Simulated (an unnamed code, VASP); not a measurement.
# MnO: VASP beside the unnamed code

```
CELL_PARAMETERS angstrom
4.42800 2.21400 2.21400
2.21400 4.42800 2.21400
2.21400 2.21400 4.42800
ATOMIC_POSITIONS crystal
Mn 0.00000 0.00000 0.00000
Mn 0.50000 0.50000 0.50000
O 0.25020 0.25160 0.24840
O 0.74830 0.75080 0.75120
```

Alike in both runs: task relaxation of the atoms; functional PBE; k mesh 2 × 2 × 2; occupations fermi-dirac, width 0.1 eV; collinear spin; Hubbard terms Mn d U = 6.0 eV.

|  | VASP | unnamed code |
| --- | --- | --- |
| version | VASP 6.6.1 | unnamed-code development build ahead of 0.2.0 |
| potentials or method | VASP PAW PBE potentials, release 64 (Mn_pv, O), cutoff 520 eV | PAW (an earlier, plane waves, scalar-relativistic |

```csv
,VASP,unnamed code,unnamed code less VASP
net moment per atom (μB),2.50,0.00,-2.500
size of the moment on the site where the two differ most (μB),4.67,4.27,-0.402
```

The net moments are unlike, so the other rows may belong to different states. Site moments also hang on the region over which each program counts them. The programs project onto different local orbitals, so the same U acts differently, and such runs can settle in different states. The unnamed code's warnings: end state compared, seeded moment not kept.

The k mesh is coarse, so the values compare programs but aren't converged.
